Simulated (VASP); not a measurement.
A run of VASP 6.6.1 is set up as follows.

File INCAR:

```
PREC     = Accurate       # precision mode
ENCUT    = 520            # plane-wave cutoff, eV
EDIFF    = 1E-7           # SCF threshold, eV
ISMEAR   = -1             # smearing method
SIGMA    = 0.15           # smearing width, eV
LREAL    = F              # projectors in reciprocal space
LASPH    = T              # aspherical terms in the spheres
NELM     = 100            # most SCF steps
ALGO     = Normal         # electronic algorithm
ISIF     = 2              # what is computed and relaxed
LWAVE    = F              # write WAVECAR
LCHARG   = F              # write CHGCAR
NBANDS   = 88             # bands
```

Contents of KPOINTS:

```
regular mesh
0
Gamma
  3 3 3
```

File POSCAR:

```
Sn8HPt4
1.0
    6.4250000000      0.0000000000      0.0000000000
    0.0000000000      6.4250000000      0.0000000000
    0.0000000000      0.0000000000      6.4250000000
Sn Pt H
8 4 1
Direct
    0.2322412503      0.2384273710      0.2388179848
    0.7756697822      0.7352427906      0.7356172636
    0.7286786694      0.7421187931      0.2387308283
    0.2255318395      0.2855418122      0.7356896497
    0.7286618751      0.2383694473      0.7424781006
    0.2255229997      0.7352761628      0.2859371327
    0.3211794697      0.8309887398      0.8313593816
    0.7215777212      0.2313699036      0.2317297079
   -0.0186224217     -0.0033175703     -0.0029554263
    0.4869045578      0.4911603731     -0.0029329424
    0.4869296950     -0.0033330946      0.4915142566
   -0.0345845461      0.4752694589      0.4757043466
    0.4871953079     -0.0029363875     -0.0025944837
```

Potentials or basis: VASP PAW LDA potentials, release 64 (Sn_d, Pt, H).

Run with:

```sh
$ cat potpaw_LDA.64/Sn_d/POTCAR potpaw_LDA.64/Pt/POTCAR potpaw_LDA.64/H/POTCAR > POTCAR
$ mpirun -np 1 vasp_std > vasp.out
```

Problem. Estimate the pressure.

Solution. 1.3 GPa.

Problem. Estimate the largest force.

Solution. 0.120 eV/Å.

Stress tensor (GPa, compression positive):
```
 1.28 -0.25 -0.25
-0.25  1.28 -0.25
-0.25 -0.25  1.28
```

The LDA single point behind this (13 atoms in its input) took 13 min (wall time) on one MPI rank of Intel Xeon 8259CL. The host was shared, so the time is rough.
